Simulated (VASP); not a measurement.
# In2S (P4/mmm) in VASP: further runs

The runs below take In2S through single point, with PBE.

All numbers are computed with VASP 6.6.1; they aren't measurements. Logs are shortened: lines on timing, memory, paths and dates and some standing lists are left out, and cuts for length are marked.

### Step 1. The cell of the first run

It takes space group P4/mmm (No. 123, tetragonal). Conventional cell: a = 4.604 Å, b = 4.604 Å, c = 3.984 Å, α = 90.00°, β = 90.00°, γ = 90.00°. In (site symmetry mmm) has 4 S at 3.04 Å and 6 In at 3.26 to 3.98 Å within 4.0 Å. Within 4.0 Å of S (site symmetry 4/mmm) lie 8 In at 3.04 Å and 2 S at 3.98 Å.

The cell was built from a structure type or drawn by symmetry, and may not be a known phase.

### Step 2. Single point, PBE

The input, INCAR:

```
SYSTEM = In2S
PREC = Accurate
ENCUT = 500
EDIFF = 1E-6
ISMEAR = 0
SIGMA = 0.15
LREAL = .FALSE.
LASPH = .TRUE.
NELM = 120
ALGO = Normal
ISIF = 2
LWAVE = .FALSE.
LCHARG = .TRUE.
GGA = PE
LELF = .TRUE.
LVHAR = .TRUE.
NBANDS = 23
GGA_COMPAT = .FALSE.
```

The input, KPOINTS:

```
regular mesh
0
G
  3 3 5
  0 0 0
```

The input, POSCAR:

```
In2S
1.0
    4.6044352041      0.0000000000      0.0000000000
    0.0000000000      4.6044352041      0.0000000000
    0.0000000000      0.0000000000      3.9839078150
In S
2 1
Direct
    0.0000000000      0.5000000000      0.5000000000
    0.5000000000      0.0000000000      0.5000000000
    0.0000000000      0.0000000000      0.0000000000
```

Potentials or basis: VASP PAW PBE potentials, release 64 (In_d, S).

The run is started by

```sh
cat potpaw_PBE.64/In_d/POTCAR potpaw_PBE.64/S/POTCAR > POTCAR
mpirun -np 1 vasp_std > vasp.out
```

OUTCAR:

```text
SYSTEM = In2S
   PREC = Accurate
   ENCUT = 500
   EDIFF = 1E-6
   ISMEAR = 0
   LREAL = .FALSE.
   LASPH = .TRUE.
   NELM = 120
   ISIF = 2
   GGA = PE

 ion  position               nearest neighbor table
   1  0.000  0.500  0.500-   3 3.04   3 3.04   3 3.04   3 3.04   2 3.26   2 3.26   2 3.26   2 3.26

   2  0.500  0.000  0.500-   3 3.04   3 3.04   3 3.04   3 3.04   1 3.26   1 3.26   1 3.26   1 3.26

   3  0.000  0.000  0.000-   1 3.04   2 3.04   1 3.04   2 3.04   1 3.04   1 3.04   2 3.04   2 3.04

  LATTYP: Found a simple tetragonal cell.
 ALAT       =     4.6044352041
 C/A-ratio  =     0.8652326808

  Lattice vectors:

 A1 = (   4.6044352041,   0.0000000000,   0.0000000000)
 A2 = (   0.0000000000,   4.6044352041,   0.0000000000)
 A3 = (   0.0000000000,   0.0000000000,   3.9839078150)

Analysis of symmetry for initial positions (statically):
=====================================================================
 Subroutine PRICEL returns:
 Original cell was already a primitive cell.

 Routine SETGRP: Setting up the symmetry group for a
 simple tetragonal supercell.

 Subroutine GETGRP returns: Found 16 space group operations
 (whereof 16 operations were pure point group operations)
 out of a pool of 16 trial point group operations.

The static configuration has the point symmetry D_4h.

Analysis of symmetry for dynamics (positions and initial velocities):
=====================================================================
 Subroutine PRICEL returns:
 Original cell was already a primitive cell.

 Routine SETGRP: Setting up the symmetry group for a
 simple tetragonal supercell.

 Subroutine GETGRP returns: Found 16 space group operations
 (whereof 16 operations were pure point group operations)
 out of a pool of 16 trial point group operations.

The dynamic configuration has the point symmetry D_4h.

 Subroutine INISYM returns: Found 16 space group operations
 (whereof 16 operations are pure point group operations),
 and found     1 'primitive' translations

----------------------------------------------------------------------------------------

                                     Primitive cell

  volume of cell :      84.4621

  direct lattice vectors                    reciprocal lattice vectors
     4.604435204  0.000000000  0.000000000     0.217181903  0.000000000  0.000000000
     0.000000000  4.604435204  0.000000000     0.000000000  0.217181903  0.000000000
     0.000000000  0.000000000  3.983907815     0.000000000  0.000000000  0.251009824

  length of vectors
     4.604435204  4.604435204  3.983907815     0.217181903  0.217181903  0.251009824

  position of ions in fractional coordinates (direct lattice)
     0.000000000  0.500000000  0.500000000
     0.500000000  0.000000000  0.500000000
     0.000000000  0.000000000  0.000000000

  ion indices of the primitive-cell ions
   primitive index   ion index
                 1           1
                 2           2
                 3           3

----------------------------------------------------------------------------------------

 KPOINTS: regular mesh

Automatic generation of k-mesh.
 Grid dimensions read from file:
 generate k-points for:    3    3    5

 Generating k-lattice:

  Cartesian coordinates                     Fractional coordinates (reciprocal lattice)
     0.072393968  0.000000000  0.000000000     0.333333333  0.000000000  0.000000000
     0.000000000  0.072393968  0.000000000     0.000000000  0.333333333  0.000000000
     0.000000000  0.000000000  0.050201965     0.000000000  0.000000000  0.200000000

  Length of vectors
     0.072393968  0.072393968  0.050201965

  Shift w.r.t. Gamma in fractional coordinates (k-lattice)
     0.000000000  0.000000000  0.000000000

 Subroutine IBZKPT returns following result:
 ===========================================

 Found      9 irreducible k-points:

 Following reciprocal coordinates:
            Coordinates               Weight
  0.000000  0.000000  0.000000      1.000000
  0.333333  0.000000  0.000000      4.000000
  0.333333  0.333333  0.000000      4.000000
  0.000000  0.000000  0.200000      2.000000
  0.333333  0.000000  0.200000      8.000000
  0.333333  0.333333  0.200000      8.000000
  0.000000  0.000000  0.400000      2.000000
  0.333333  0.000000  0.400000      8.000000
  0.333333  0.333333  0.400000      8.000000
   k-points           NKPTS =      9   k-points in BZ     NKDIM =      9   number of bands    NBANDS=     23
   number of dos      NEDOS =    301   number of ions     NIONS =      3
   total plane-waves  NPLWV =  38880
   dimension x,y,z NGX =    36 NGY =   36 NGZ =   30
   dimension x,y,z NGXF=    72 NGYF=   72 NGZF=   60
   ions per type =               2   1
   NGX,Y,Z   is equivalent  to a cutoff of  13.00, 13.00, 12.52 a.u.
   NGXF,Y,Z  is equivalent  to a cutoff of  26.00, 26.00, 25.04 a.u.
 SYSTEM =  In2S
   PREC   = accura    normal or accurate (medium, high low for compatibility)
   ISTART =      0    job   : 0-new  1-cont  2-samecut
   ICHARG =      2    charge: 1-file 2-atom 10-const
   ISPIN  =      1    spin polarized calculation?
   LNONCOLLINEAR =      F non collinear calculations
   LSORBIT =      F    spin-orbit coupling
   LASPH  =      T    aspherical Exc in radial PAW
   ENCUT  =  500.0 eV  36.75 Ry    6.06 a.u.   8.39  8.39  7.26*2*pi/ulx,y,z
   NELM   =    120;   NELMIN=  2; NELMDL= -5     # of ELM steps
   EDIFF  = 0.1E-05   stopping-criterion for ELM
   LREAL  =      F    real-space projection
   EDIFFG = 0.1E-04   stopping-criterion for IOM
   NSW    =      0    number of steps for IOM
   IBRION =     -1    ionic relax: 0-MD 1-quasi-New 2-CG
   NFREE  =      0    steps in history (QN), initial steepest desc. (CG)
   ISIF   =      2    stress and relaxation
   ISYM   =      2    0-nonsym 1-usesym 2-fastsym
   POTIM  = 0.5000    time-step for ionic-motion
   TEBEG  =    0.0;   TEEND  =   0.0 temperature during run
   PSTRESS=    0.0 pullay stress
   NELECT =      32.0000    total number of electrons
   NUPDOWN=      -1.0000    fix difference up-down
   EMIN   =  10.00;   EMAX   =-10.00  energy-range for DOS
   EFERMI =   0.00;   METHOD = LEGACY
   ISMEAR =     0;   SIGMA  =   0.15  broadening in eV -4-tet -1-fermi 0-gaus
   EFERMI_NEDOS =   21; number of points for ismear=-14 and -15
   IALGO  =     38    algorithm
   IMIX   =      4    mixing-type and parameters
     AMIX     =   0.40;   BMIX     =  1.00
     AMIX_MAG =   1.60;   BMIX_MAG =  1.00
  volume/ion in A,a.u.               =      28.15       189.99
  Fermi-wavevector in a.u.,A,eV,Ry     =   1.184598  2.238565 19.092665  1.403271
  Thomas-Fermi vector in A             =   2.320808
   LORBIT       =      0    0 simple, 1 ext, 2 COOP (PROOUT), +10 PAW based schemes
   GGA     = PE    functional components
   LHFCALC =     F    Hartree Fock is set to
   AEXX    =    0.0000 exact exchange contribution
   IVDW    =     0    specifies the selected vdW correction
   LEPSILON=     F    determine dielectric tensor
   LRPA    =     F    only Hartree local field effects (RPA)
 non-spin polarized calculation
 Gauss-broadening in eV      SIGMA  =   0.15
  energy-cutoff  :      500.00
  volume of cell :       84.46
 maximum number of plane-waves:      2179
 NGX is ok and might be reduce to    36
   NGX = 17   NGY = 17   NGZ = 15

 number of electron      31.9999995 magnetization

 Free energy of the ion-electron system (eV)
  ---------------------------------------------------
  ext. energy  EPLUGINS =         0.00000000
  ---------------------------------------------------
  free energy    TOTEN  =        -9.51252794 eV

  energy without entropy =       -9.49163910  energy(sigma->0) =       -9.50208352

 E-fermi :   5.0460     XC(G=0):  -9.2264

 val. band max:        4.7309439803   @ k =   0.3333   0.3333   0.2000
 cond. band min:       5.0905026017   @ k =   0.3333   0.3333   0.2000
 fundamental gap:      0.3595586214
 Fermi energy:         5.0459911557

 k-point     1 :       0.0000    0.0000    0.0000
  band No.  band energies     occupation
      1      -9.4813      2.00000
      2      -9.4540      2.00000
      3      -9.3139      2.00000
      4      -9.2119      2.00000
      5      -9.2119      2.00000
      6      -9.1048      2.00000
[... 15 lines left out ...]
     22      12.8877      0.00000
     23      12.9329      0.00000

 k-point     2 :       0.3333    0.0000    0.0000
  band No.  band energies     occupation
      1      -9.3538      2.00000
      2      -9.3349      2.00000
      3      -9.2536      2.00000
      4      -9.1886      2.00000
      5      -9.1813      2.00000
      6      -9.1561      2.00000
[... 15 lines left out ...]
     22      11.3090      0.00000
     23      11.5218      0.00000

 k-point     3 :       0.3333    0.3333    0.0000
  band No.  band energies     occupation
      1      -9.3748      2.00000
      2      -9.2735      2.00000
      3      -9.2479      2.00000
      4      -9.2359      2.00000
      5      -9.2034      2.00000
      6      -9.1444      2.00000
[... 15 lines left out ...]
     22      11.9934      0.00000
     23      13.2892      0.00000

 k-point     4 :       0.0000    0.0000    0.2000
  band No.  band energies     occupation
      1      -9.4797      2.00000
      2      -9.4175      2.00000
      3      -9.2957      2.00000
      4      -9.2262      2.00000
      5      -9.2262      2.00000
      6      -9.0962      2.00000
[... 15 lines left out ...]
     22      11.9852      0.00000
     23      11.9852      0.00000

 k-point     5 :       0.3333    0.0000    0.2000
  band No.  band energies     occupation
      1      -9.3524      2.00000
      2      -9.3222      2.00000
      3      -9.2343      2.00000
      4      -9.2146      2.00000
      5      -9.1936      2.00000
      6      -9.1491      2.00000
[... 15 lines left out ...]
     22      10.9659      0.00000
     23      12.9734      0.00000

 k-point     6 :       0.3333    0.3333    0.2000
  band No.  band energies     occupation
      1      -9.3695      2.00000
      2      -9.3223      2.00000
      3      -9.2639      2.00000
      4      -9.2273      2.00000
      5      -9.2160      2.00000
      6      -9.1398      2.00000
[... 15 lines left out ...]
     22      12.0012      0.00000
     23      13.7182      0.00000

 k-point     7 :       0.0000    0.0000    0.4000
  band No.  band energies     occupation
      1      -9.4772      2.00000
      2      -9.3629      2.00000
      3      -9.2654      2.00000
      4      -9.2495      2.00000
      5      -9.2495      2.00000
      6      -9.1076      2.00000
[... 15 lines left out ...]
     22      12.1462      0.00000
     23      13.0568      0.00000

 k-point     8 :       0.3333    0.0000    0.4000
  band No.  band energies     occupation
      1      -9.3498      2.00000
      2      -9.3020      2.00000
      3      -9.2589      2.00000
      4      -9.2139      2.00000
      5      -9.2019      2.00000
      6      -9.1695      2.00000
[... 15 lines left out ...]
     22      11.2607      0.00000
     23      12.5101      0.00000

 k-point     9 :       0.3333    0.3333    0.4000
  band No.  band energies     occupation
      1      -9.4215      2.00000
      2      -9.3612      2.00000
      3      -9.2507      2.00000
      4      -9.2387      2.00000
      5      -9.2154      2.00000
      6      -9.1372      2.00000
[... 15 lines left out ...]
     22      12.2789      0.00000
     23      14.1001      0.00000

------------------------ aborting loop because EDIFF is reached ----------------------------------------

  FORCE on cell =-STRESS in cart. coord.  units (eV):
  Direction    XX          YY          ZZ          XY          YZ          ZX
  --------------------------------------------------------------------------------------
  -------------------------------------------------------------------------------------
  Total        0.0096273      0.0096273     -0.0036834      0.0000000      0.0000000     -0.0000000
  in kB        0.1826212      0.1826212     -0.0698707      0.0000000      0.0000000     -0.0000000
  external PRESSURE =       0.0984572 kB  Pullay stress =       0.0000000 kB

 VOLUME and BASIS-vectors are now :
 -----------------------------------------------------------------------------
  energy-cutoff  :      500.00
  volume of cell :       84.46
      direct lattice vectors                 reciprocal lattice vectors
     4.604435204  0.000000000  0.000000000     0.217181903  0.000000000  0.000000000
     0.000000000  4.604435204  0.000000000     0.000000000  0.217181903  0.000000000
     0.000000000  0.000000000  3.983907815     0.000000000  0.000000000  0.251009824

 POSITION                                       TOTAL-FORCE (eV/Angst)
 -----------------------------------------------------------------------------------
      0.00000      2.30222      1.99195         0.000000      0.000000      0.000000
      2.30222      0.00000      1.99195         0.000000      0.000000      0.000000
      0.00000      0.00000      0.00000         0.000000      0.000000      0.000000
 -----------------------------------------------------------------------------------
    total drift:                                0.000000      0.000000      0.000000

  FREE ENERGIE OF THE ION-ELECTRON SYSTEM (eV)
  ---------------------------------------------------
  free  energy   TOTEN  =        -9.5125279371 eV

  energy  without entropy=       -9.4916390953  energy(sigma->0) =       -9.50208352
```

Run time: 15 s. Hardware: 1 thread of Intel Xeon Platinum 8488C (Sapphire Rapids), shared host; peak memory 0.19 GiB.

Results:

```yaml
Free_energy: -9.5125 eV
Pressure: 0.0 GPa
Band_gap_on_the_k_mesh: zero (filled and empty bands overlap)
```

Levels at points of the mesh, in eV from the Fermi level:
| k point | band 13 | band 14 | band 15 | band 16 | band 17 | band 18 | band 19 | band 20 |
| --- | --- | --- | --- | --- | --- | --- | --- | --- |
| (0.00, 0.00, 0.00) | -3.24 | -3.24 | -2.51 | -1.58 | 2.78 | 2.78 | 4.01 | 5.24 |

Caveat: the k points lie up to 0.45 Å⁻¹ apart; spin-orbit coupling is left out, which moves the levels of the heavy elements.

### Step 3. Single point, PBE

This run uses another cell than the first one, of 25.68 Å³/atom.

The input, INCAR:

```
SYSTEM = In2S
  PREC = Accurate
  ENCUT = 500
  EDIFF = 1E-6
  ISMEAR = 0
  SIGMA = 0.15
  LREAL = .FALSE.
  LASPH = .TRUE.
  NELM = 120
  ALGO = Normal
  ISIF = 2
  LWAVE = .FALSE.
  LCHARG = .TRUE.
  GGA = PE
  LELF = .TRUE.
  LVHAR = .TRUE.
  NBANDS = 23
  GGA_COMPAT = .FALSE.
```

The input, KPOINTS:

```
Automatic mesh
0
G
  4 4 2
  0 0 0
```

The input, POSCAR:

```
In2S
1.0
    2.9501460963      0.0000000000      0.0000000000
    0.0000000000      2.9501460963      0.0000000000
    0.0000000000      0.0000000000      8.8511619375
In S
2 1
Direct
    0.0000000000      0.0000000000      0.6991493584
    0.0000000000      0.0000000000      0.3008506416
    0.0000000000      0.0000000000      0.0000000000
```

Potentials or basis: VASP PAW PBE potentials, release 64 (In_d, S).

The run is started by

```sh
cat potpaw_PBE.64/In_d/POTCAR potpaw_PBE.64/S/POTCAR > POTCAR
mpirun -np 1 vasp_std > vasp.out
```

It took 20 s on 1 thread of Intel Xeon Platinum 8488C (Sapphire Rapids), shared host; peak memory 0.19 GiB.

Results (log left out):

```yaml
Free_energy: -9.2186 eV
Pressure: 0.0 GPa
Largest_force: 0.036 eV/Å
Band_gap_on_the_k_mesh: zero (bands 16 and 17 overlap by 2.52 eV)
```

Forces on the atoms (eV/Å):
```
In   0.000  0.000 -0.036
In   0.000  0.000  0.036
S    0.000  0.000  0.000
```

Stress tensor (GPa, compression positive):
```
-0.26  0.00  0.00
 0.00 -0.26  0.00
 0.00  0.00  0.40
```

Levels at points of the mesh, in eV from the Fermi level:
| k point | band 13 | band 14 | band 15 | band 16 | band 17 | band 18 |
| --- | --- | --- | --- | --- | --- | --- |
| (0.00, 0.00, 0.00) | -7.75 | -2.77 | -0.86 | 0.99 | 0.99 | 5.27 |
| (0.50, 0.00, 0.00) | -4.76 | -3.72 | -1.99 | -1.87 | -0.23 | 1.75 |
| (0.50, 0.50, 0.00) | -3.36 | -2.58 | 0.62 | 0.93 | 0.93 | 1.13 |
| (0.00, 0.00, 0.50) | -6.60 | -4.39 | 0.99 | 0.99 | 2.08 | 2.52 |
| (0.50, 0.00, 0.50) | -4.77 | -2.58 | -2.51 | -2.07 | -1.17 | 1.75 |
| (0.50, 0.50, 0.50) | -3.35 | -2.60 | 0.47 | 0.47 | 1.22 | 1.71 |

Caveat: the k points lie up to 0.53 Å⁻¹ apart, too coarse for converged energies and pressures of a metal; spin-orbit coupling is left out, which moves the levels of the heavy elements.

### Step 4. Single point, PBE

This run uses another cell than the first one, of 30.02 Å³/atom.

Edit INCAR of step 3 so:

```diff
@@ -12,6 +12,4 @@
   LWAVE = .FALSE.
-  LCHARG = .TRUE.
+  LCHARG = .FALSE.
   GGA = PE
-  LELF = .TRUE.
-  LVHAR = .TRUE.
   NBANDS = 23
```

KPOINTS is that of step 3.

The input, POSCAR:

```
In2S
1.0
    3.6338402077      0.0000000000      0.0000000000
    0.0000000000      3.6338402077      0.0000000000
    0.0000000000      0.0000000000      6.8191919220
In S
2 1
Direct
    0.5000000000      0.5000000000      0.7604820323
    0.5000000000      0.5000000000      0.2395179677
    0.0000000000      0.0000000000      0.0000000000
```

The run is started by

```sh
cat potpaw_PBE.64/In_d/POTCAR potpaw_PBE.64/S/POTCAR > POTCAR
mpirun -np 1 vasp_std > vasp.out
```

Wall time 19 s (1 thread of Intel Xeon Platinum 8488C (Sapphire Rapids), shared host); peak memory 0.19 GiB.

Results (log left out):

```yaml
Free_energy: -9.6005 eV
Pressure: -0.2 GPa
Largest_force: 0.056 eV/Å
Band_gap_on_the_k_mesh: zero (bands 16 and 17 overlap by 0.49 eV)
```

Forces in eV/Å, atoms in the order of the input:
```
In   0.000  0.000  0.056
In   0.000  0.000 -0.056
S    0.000  0.000  0.000
```

Stress tensor (GPa, compression positive):
```
-0.21  0.00  0.00
 0.00 -0.21  0.00
 0.00  0.00 -0.12
```

Levels at points of the mesh, in eV from the Fermi level:
```
           k point  band 14  band 15  band 16  band 17  band 18  band 19
(0.00, 0.00, 0.00)    -1.56    -1.56    -0.25     0.55     5.56     5.78
(0.50, 0.00, 0.00)    -2.89    -2.00    -0.87    -0.26     3.54     3.87
(0.50, 0.50, 0.00)    -3.65    -1.87    -0.77     0.80     1.13     1.13
(0.00, 0.00, 0.50)    -1.54    -1.54    -1.48     1.90     4.19     5.06
(0.50, 0.00, 0.50)    -3.56    -0.87     0.23     1.07     1.87     2.88
(0.50, 0.50, 0.50)    -3.24    -2.27    -1.91     0.31     0.31     4.01
```

Caveat: the k points lie up to 0.46 Å⁻¹ apart; spin-orbit coupling is left out, which moves the levels of the heavy elements.

### Step 5. Summary

```csv
cell,k mesh,gap on the mesh (eV),pressure (GPa),largest force (eV/Å)
"a = 4.604, b = 4.604, c = 3.984 Å, 3 atoms, atomic positions A",3 × 3 × 5,none,0.0,-
"a = 2.950, b = 2.950, c = 8.851 Å, 3 atoms, atomic positions B",4 × 4 × 2,none,0.0,0.04
"a = 3.634, b = 3.634, c = 6.819 Å, 3 atoms, atomic positions C",4 × 4 × 2,none,-0.2,0.06
```

Alike in all rows: task single point; level PBE; potentials or basis VASP PAW PBE potentials, release 64 (In_d, S); no spin polarisation; cutoff (eV) 500; smearing gaussian 0.15 eV.

Caveats: all runs use coarse meshes; spin-orbit coupling is left out, which moves the levels of the heavy elements.

Total energies depend on the potentials used, so only differences within one code and one set of settings carry meaning.
